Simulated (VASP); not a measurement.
Set up this calculation in VASP 6.6.1, as the native input.

```yaml
Task: relaxation of cell and atoms
Functional: r2SCAN
Potentials_or_basis: VASP PAW PBE potentials, release 64 (Pt, K_sv)
Cutoff: 600 eV
k_mesh: 10 × 10 × 5
Occupations: fermi-dirac, width 0.05 eV
Spin: no spin polarisation
Target_pressure: 2 GPa
Dipole_correction: no
Further_INCAR_settings: ALGO = Normal; EDIFF = 1e-06; IBRION = 2; EDIFFG = -0.01; NSW = 60; ISIF = 3
```

The system is KPt.

```
Pt K
1.0
     3.00085    0.00000    0.00000
    -1.50042    2.59881    0.00000
     0.00000    0.00000    5.34558
Pt K
1 1
Direct
  0.66667 0.33333 0.00000
  0.00000 0.00000 0.50000
```

These files were run (other wordings do the same):

POSCAR

```
KPt
1.0
    3.0008472788      0.0000000000      0.0000000000
   -1.5004236394      2.5988099763      0.0000000000
    0.0000000000      0.0000000000      5.3455780000
Pt K
1 1
Direct
    0.6666666667      0.3333333333      0.0000000000
    0.0000000000      0.0000000000      0.5000000000
```

INCAR.step1

```
SYSTEM = KPt
ALGO = Normal ; EDIFF = 1E-4
ENCUT = 600 ; GGA = PE
ISMEAR = -1 ; LASPH = .True.
LCHARG = .False. ; LREAL = .False.
LWAVE = .True. ; NELM = 80
PREC = Accurate ; SIGMA = 0.05
```

INCAR.step2

```
SYSTEM = KPt
ALGO = Normal ; EDIFF = 1E-6
EDIFFG = -0.01 ; ENCUT = 600
IBRION = 2 ; ISIF = 3
ISMEAR = -1 ; ISTART = 1
LASPH = .True. ; LCHARG = .False.
LMIXTAU = .True. ; LREAL = .False.
LWAVE = .False. ; METAGGA = R2SCAN
NELM = 80 ; NSW = 60
PREC = Accurate ; PSTRESS = 20.0
SIGMA = 0.05
```

KPOINTS

```
k-points
0
Gamma
  10 10 5
  0 0 0
```

Potentials or basis: VASP PAW PBE potentials, release 64 (Pt, K_sv).

Launch:

```bash
$ cat potpaw_PBE.64/Pt/POTCAR potpaw_PBE.64/K_sv/POTCAR > POTCAR
$ cp INCAR.step1 INCAR
$ mpirun -np 1 vasp_std > vasp.out
$ cp INCAR.step2 INCAR
$ mpirun -np 1 vasp_std > vasp.out
```

It gave:

* Relaxed volume: 19.70 Å³/atom
* Relaxed cell: a = 2.933 Å, b = 2.933 Å, c = 5.289 Å, α = 90.00°, β = 90.00°, γ = 120.00°
* Space group after relaxing (to 0.1 Å): P-6m2 (No. 187)
* Energy change on relaxing (the run minimises the enthalpy): -1.1 meV/atom
* Ionic steps: 5
* Pressure after relaxing: 2.0 GPa
* Band gap on the k mesh: zero (an odd number of electrons rules out a gap without spin polarisation)

Caveat: the cell is relaxed towards a set pressure, so the run minimises the enthalpy, not the energy; the PAW data sets were made with another functional, which shifts forces and pressure a little; spin-orbit coupling is left out, which moves the levels of the heavy elements.

Run time: 4.7 min on 1 thread of Intel Xeon 6975P-C, with other jobs on the host, peak memory 0.21 GiB.
